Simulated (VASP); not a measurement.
W, 1 atom in the cell. The structure is orthorhombic, space group Fmmm (No. 69). Conventional cell: a = 3.185 Å, b = 4.470 Å, c = 4.538 Å, α = 90.00°, β = 90.00°, γ = 90.00°. Within 3.6 Å of W (site symmetry mmm) lie 14 W at 2.74 to 3.18 Å.  This cell differs from its parent crystal: xy shear strain of +1.5 %.

```yaml
Program: VASP 6.6.1
Task: single point
Functional: PBE
Potentials_or_basis: VASP PAW PBE potentials, release 64 (W_sv)
Cutoff: 500 eV
k_mesh: 14 × 14 × 14
Occupations: fermi-dirac, width 0.08 eV
Spin: no spin polarisation
Dipole_correction: no
Further_INCAR_settings: ALGO = Normal; EDIFF = 1e-06; NBANDS = 13
```

Potentials or basis: VASP PAW PBE potentials, release 64 (W_sv).

The run is started by

```sh
$ cat potpaw_PBE.64/W_sv/POTCAR > POTCAR
$ mpirun -np 1 vasp_std > vasp.out
```

Hardware: 1 thread of Intel(R) Xeon(R) Processor (Emerald Rapids), on a shared host.

Estimate the wall time of this run.

It took 84 s on 1 thread of Intel(R) Xeon(R) Processor (Emerald Rapids) (shared host), peak memory 0.19 GiB. Counts: scf iterations 11, k points 428.
